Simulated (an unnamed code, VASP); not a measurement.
One calculation of Te, two programs

```
CELL_PARAMETERS angstrom
3.39927 -2.24666 0.00000
3.39927 2.24666 0.00000
0.00000 0.00000 9.16467
ATOMIC_POSITIONS crystal
Te 0.85000 0.15000 0.11700
Te 0.65000 0.35000 0.61700
Te 0.15000 0.85000 0.88300
Te 0.35000 0.65000 0.38300
```

Alike in both runs: task relaxation of cell and atoms; functional PBE; k mesh 4 × 4 × 2; occupations gaussian, width 0.1 eV; no spin polarisation.

|  | VASP | unnamed code |
| --- | --- | --- |
| version | VASP 6.6.1 | unnamed code |
| potentials or method | VASP PAW PBE potentials, release 64 (Te) | scalar-relativistic, plane waves, PAW |
| plane-wave cutoff (eV) | 600 | 420 |
| valence electrons in the cell | 24 | 64 |

VASP gave:

```
gap on the k mesh at the Fermi level, each at its own relaxed structure (eV)  : none
relaxed volume (Å³/atom)                                                      : 38.21
relaxed length of the cell vector where the two differ most in proportion (Å) : 8.467
```

**Question.** What did the unnamed code give for the same quantities?

**Answer.** gap on the k mesh at the Fermi level, each at its own relaxed structure (eV): none; relaxed volume (Å³/atom): 38.17; relaxed length of the cell vector where the two differ most in proportion (Å): 8.462.

A gap of «none» marks a metal or a gap that the smearing closes. VASP's potentials hold 24 valence electrons a cell and the unnamed code's 64, so a difference there can come from the potentials and not from the codes.

The k mesh is coarse, so the values compare programs but aren't converged. Spin-orbit coupling is off throughout.
